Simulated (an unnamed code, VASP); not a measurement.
## Two plane-wave programs on HfN

INCAR

```
SYSTEM = HfN
ALGO     = Normal         ! electronic algorithm
EDIFF    = 1E-6           ! SCF threshold, eV
ENCUT    = 520            ! plane-wave cutoff, eV
ISIF     = 2              ! what is computed and relaxed
ISMEAR   = 0              ! smearing method
LASPH    = .True.         ! aspherical terms in the spheres
LCHARG   = .False.        ! write CHGCAR
LREAL    = .False.        ! projectors in reciprocal space
LWAVE    = .False.        ! write WAVECAR
NBANDS   = 14             ! bands
NELM     = 100            ! most SCF steps
PREC     = Accurate       ! precision mode
SIGMA    = 0.15           ! smearing width, eV
```

Contents of KPOINTS:

```
k-points
0
Gamma
  16 16 16
  0 0 0
```

The input POSCAR:

```
HfN
1.0
    0.0000000000      2.2400250750      2.4548220000
    2.6696189250      0.0000000000      2.4548220000
    2.6696189250      2.2400250750      0.0000000000
Hf N
1 1
Direct
    0.0000000000      0.0000000000      0.0000000000
    0.7500000000      0.7500000000      0.7500000000
```

Input for the unnamed code:

```yaml
crystal:
  lattice:
    - [0.0, 2.240025075, 2.454822]
    - [2.669618925, 0.0, 2.454822]
    - [2.669618925, 2.240025075, 0.0]
  atoms:
    - { symbol: Hf, position: [0.0, 0.0, 0.0] }
    - { symbol: "N", position: [0.75, 0.75, 0.75] }
basis:
  ecutwfc: 420
kpoints:
  mp_grid: { grid: [16, 16, 16] }
hamiltonian:
  xc: lda
scf:
  occupations: { method: gaussian, width: 0.15 }
output:
  forces: true
  stress: true
  eigenvalues: true
```

Change from the starting cell: strain +0.0875 x Voigt [1, -1, 0, 0, 0, 0], atoms carried along.

Alike in both runs: task single point; functional LDA; k mesh 16 × 16 × 16; occupations gaussian, width 0.15 eV; no spin polarisation.

|  | VASP | unnamed code |
| --- | --- | --- |
| version | VASP 6.6.1 | unnamed code |
| potentials or method | VASP PAW LDA potentials, release 64 (Hf_pv, N) | scalar-relativistic, plane waves, PAW |
| plane-wave cutoff (eV) | 520 | 420 |
| valence electrons in the cell | 15 | 31 |

The unnamed code gave:

| Item | Value |
| --- | --- |
| gap on the k mesh at the Fermi level (eV) | none |
| pressure (GPa) | -9.5 |
| traceless stress, the component that is largest in VASP (GPa) | -13.38 |

Question: Which values does VASP return?

Answer: gap on the k mesh at the Fermi level (eV): none; pressure (GPa): -9.9; traceless stress, the component that is largest in VASP (GPa): -13.38.

LDA's correlation is that of Perdew and Zunger in VASP and of Perdew and Wang (1992) in the unnamed code. A gap of «none» marks a metal or a gap that the smearing closes. VASP's potentials hold 15 valence electrons a cell and the unnamed code's 31, so a difference there can come from the potentials and not from the codes.

Spin-orbit coupling is off throughout.

Run times:

|  | unnamed code | VASP |
| --- | --- | --- |
| wall time | 44 s | not given |
| run on | 1 thread | 1 core |
| processor | Intel Xeon at 2.7 GHz | Intel Xeon Platinum 8375C (Ice Lake) |
| launch command | `dft run input.yaml --threads 1 --pin off --max-ram 2560MiB --backend cpu --events-out ev --progress --plain --runs-dir out` | `mpirun -np 1 vasp_std > vasp.out` |

Each time is that of a single run on a host shared with other jobs, which can slow it. A time includes anything else that the run computed. The unnamed code was a development build. These times show the scale of the cost.
